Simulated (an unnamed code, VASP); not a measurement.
# One calculation of Sr3Ir, two programs

INCAR

```
ALGO = Fast ; EDIFF = 1E-6
EDIFFG = -0.04 ; ENCUT = 600
GGA = PE ; IBRION = 2
ISIF = 3 ; ISMEAR = 0
LASPH = True ; LCHARG = False
LREAL = False ; LWAVE = False
NELM = 60 ; NSW = 90
PREC = Accurate ; SIGMA = 0.1
```

KPOINTS

```
k-points
0
Gamma
  4 4 4
```

Contents of POSCAR:

```
Sr3Ir
1.0
    4.7718083251      0.0000000000      0.0000000000
    0.0000000000      4.7718083251      0.0000000000
    0.0000000000      0.0000000000      4.7718083251
Sr Ir
3 1
Direct
    0.0000000000      0.5000000000      0.5000000000
    0.5000000000      0.0000000000      0.5000000000
    0.5000000000      0.5000000000      0.0000000000
    0.0000000000      0.0000000000      0.0000000000
```

Input for the unnamed code:

```yaml
crystal:
  lattice:
    - [4.7718083251, 0.0, 0.0]
    - [0.0, 4.7718083251, 0.0]
    - [0.0, 0.0, 4.7718083251]
  atoms:
    - { symbol: Sr, position: [0.0, 0.5, 0.5] }
    - { symbol: Sr, position: [0.5, 0.0, 0.5] }
    - { symbol: Sr, position: [0.5, 0.5, 0.0] }
    - { symbol: Ir, position: [0.0, 0.0, 0.0] }
basis:
  ecutwfc: 420
kpoints:
  mp_grid: { grid: [4, 4, 4] }
hamiltonian:
  xc: pbe
scf:
  occupations: { method: gaussian, width: 0.1 }
  lower_state_search: "off"
output:
  forces: true
  stress: true
  eigenvalues: true
relax:
  adjacent_minimum: "off"
  f_tol: 0.04
  max_steps: 70
  cell: { stress_tol: 0.4 }
```

Alike in both runs: task relaxation of cell and atoms; functional PBE; k mesh 4 × 4 × 4; occupations gaussian, width 0.1 eV; no spin polarisation.

|  | VASP | unnamed code |
| --- | --- | --- |
| version | VASP 6.6.1 | unnamed code |
| potentials or method | VASP PAW PBE potentials, release 64 (Sr_sv, Ir), cutoff 600 eV | scalar-relativistic, plane waves, PAW |
| valence electrons in the cell | 39 | 47 |

|  | VASP | unnamed code | unnamed code less VASP |
| --- | --- | --- | --- |
| gap on the k mesh at the Fermi level, each at its own relaxed structure (eV) | none | none | - |
| relaxed volume (Å³/atom) | 31.80 | 31.51 | -0.295 |
| relaxed cell length with the largest relative difference (Å) | 5.029 | 5.014 | -0.0156 |

A gap of «none» marks a metal or a gap that the smearing closes. VASP's potentials hold 39 valence electrons a cell and the unnamed code's 47, so a difference there can come from the potentials and not from the codes.

Neither program's run includes spin-orbit coupling. Noted on VASP's run: the volume moved by over 15 %.

Cost of the runs:

|  | unnamed code | VASP |
| --- | --- | --- |
| wall time | 11 s | not given |
| run on | 1 thread | 1 core |
| processor | Intel Xeon Platinum 8259CL (Skylake/Cascade Lake) | Intel Xeon 6975P-C (Granite Rapids) |
| launch command | `dft run input.yaml --threads 1 --pin off --max-ram 2560MiB --backend cpu --events-out ev --progress --plain --runs-dir out` | `mpirun -np 1 vasp_std > vasp.out` |

Each time is that of a single run on a host shared with other jobs, which can slow it. The unnamed code's time covers its whole relaxation, of 4 steps. The unnamed code was a development build. These times show the scale of the cost.
